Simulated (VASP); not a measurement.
Set up this calculation in VASP 6.6.1, as the native input.

```
Task                   : single point
Functional             : PBE
Potentials or basis    : VASP PAW PBE potentials, release 64 (C, Al, Ti_sv, Ta_pv, W_sv)
Cutoff                 : 520 eV
k mesh                 : 3 × 3 × 3
Occupations            : gaussian, width 0.1 eV
Spin                   : no spin polarisation
Dipole correction      : no
Further INCAR settings : LREAL = Auto; ALGO = Normal; EDIFF = 1e-06; NBANDS = 70; ISYM = 0
```

The structure of TaTiAlWC4 lies in POSCAR:

```
TaTiAlWC4
1.0
   -4.3599192643      4.3637393922     -0.0236467115
   -4.3362833845     -0.0000108318      4.3362184441
    0.0236660578      4.3637587385      4.3598736701
C Al Ti Ta W
8 2 2 2 2
Direct
    0.7533443534      0.7487153670      0.7502237155
    0.2475858308      0.7508397028      0.7517585219
    0.7533382435      0.2487371294      0.7502120924
    0.7517271263      0.7508348346      0.2475943191
    0.2507204389      0.2508443245      0.7486039310
    0.2491227895      0.7529530093      0.2459931220
    0.7549047085      0.2508209892      0.2444428191
    0.2491160865      0.2529509414      0.2459915400
    1.0012535353      1.0008346426      0.9980707700
    0.0012497985      0.5007963177      0.9981158929
    0.5012350420      0.0008093453      0.9981172914
    1.0012135301      0.5008562214      0.4980726725
    0.0012055704      1.0008262315      0.4981197664
    0.5012505764      0.5008238858      0.9981032182
    0.5012301470      1.0008399741      0.4980952977
    0.5012027147      0.5008377264      0.4981146811
```

The input as run:

INCAR

```
SYSTEM = TaTiAlWC4
  ALGO = Normal
  EDIFF = 1E-6
  ENCUT = 520
  GGA = PE
  ISIF = 2
  ISMEAR = 0
  ISYM = 0
  LASPH = .TRUE.
  LCHARG = .FALSE.
  LREAL = Auto
  LWAVE = .FALSE.
  NBANDS = 70
  NELM = 100
  PREC = Accurate
  SIGMA = 0.1
```

KPOINTS

```
k-points
0
G
  3 3 3
  0 0 0
```

Potentials or basis: VASP PAW PBE potentials, release 64 (C, Al, Ti_sv, Ta_pv, W_sv).

The run is started by

```console
$ cat potpaw_PBE.64/C/POTCAR potpaw_PBE.64/Al/POTCAR potpaw_PBE.64/Ti_sv/POTCAR potpaw_PBE.64/Ta_pv/POTCAR potpaw_PBE.64/W_sv/POTCAR > POTCAR
$ mpirun -np 1 vasp_std > vasp.out
```

It gave:

The pressure is 0.4 GPa. The largest force is 0.043 eV/Å. The band gap on the k mesh is zero (bands 56 and 57 overlap by 0.45 eV).

Caveat: the k points lie up to 0.42 Å⁻¹ apart; spin-orbit coupling is left out, which moves the levels of the heavy elements.

Run time: 8.6 min on 1 thread of Intel Xeon 8259CL (shared host), peak memory 0.39 GiB.
